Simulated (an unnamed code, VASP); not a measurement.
## V in VASP and in the unnamed code

```
V
1.0
    -1.51435    1.51435    1.51435
     1.51435   -1.51435    1.51435
     1.51435    1.51435   -1.51435
V
1
Direct
  0.00000 0.00000 0.00000
```

Alike in both runs: functional PBEsol-based screened hybrid with a share of 0.25 of exact exchange and HFSCREEN = 0.207; k mesh 6 × 6 × 6; occupations fermi-dirac, width 0.05 eV; collinear spin.

|  | VASP | unnamed code |
| --- | --- | --- |
| version | VASP 6.6.1 | unnamed code |
| potentials or method | VASP PAW PBE potentials, release 64 (V_sv) | unnamed-code PAW |
| plane-wave cutoff (eV) | 400 | 420 |
| valence electrons in the cell | 13 | 13 |
| task | single point | band structure |

```tsv
	VASP	unnamed code	unnamed code less VASP
gap on the k mesh at the Fermi level (eV)	none	none	-
pressure (GPa)	-13.4	-12.7	+0.70
net moment per atom (μB)	0.78	0.78	0.000
size of the moment on the site where the two differ most (μB)	0.67	0.64	-0.029
```

VASP's potentials were made for PBE, not for PBEsol-based screened hybrid. Site moments also hang on the region over which each program counts them. A gap of «none» marks a metal or a gap that the smearing closes. With one functional, cell and mesh, what is left measures potentials, basis and numerics.

The k mesh is coarse, so the values compare programs but aren't converged. Noted on the unnamed code's run: the magnetic or orbital state may not be the lowest.

How long it took:

|  | VASP | unnamed code |
| --- | --- | --- |
| wall time | not given | 99 s |
| run on | 1 core | 2 threads |
| processor | Intel Xeon 8259CL | Intel Xeon at 2.7 GHz |
| launch command | `mpirun -np 1 vasp_std > vasp.out` | `dft run input.yaml --threads 2 --pin off --max-ram 5632MiB --backend cpu --events-out ev --progress --plain --runs-dir out` |

Each run was timed once on a host shared with other jobs, which can slow it. A time includes anything else that the run computed. The unnamed code was a development build. These times show the scale of the cost.
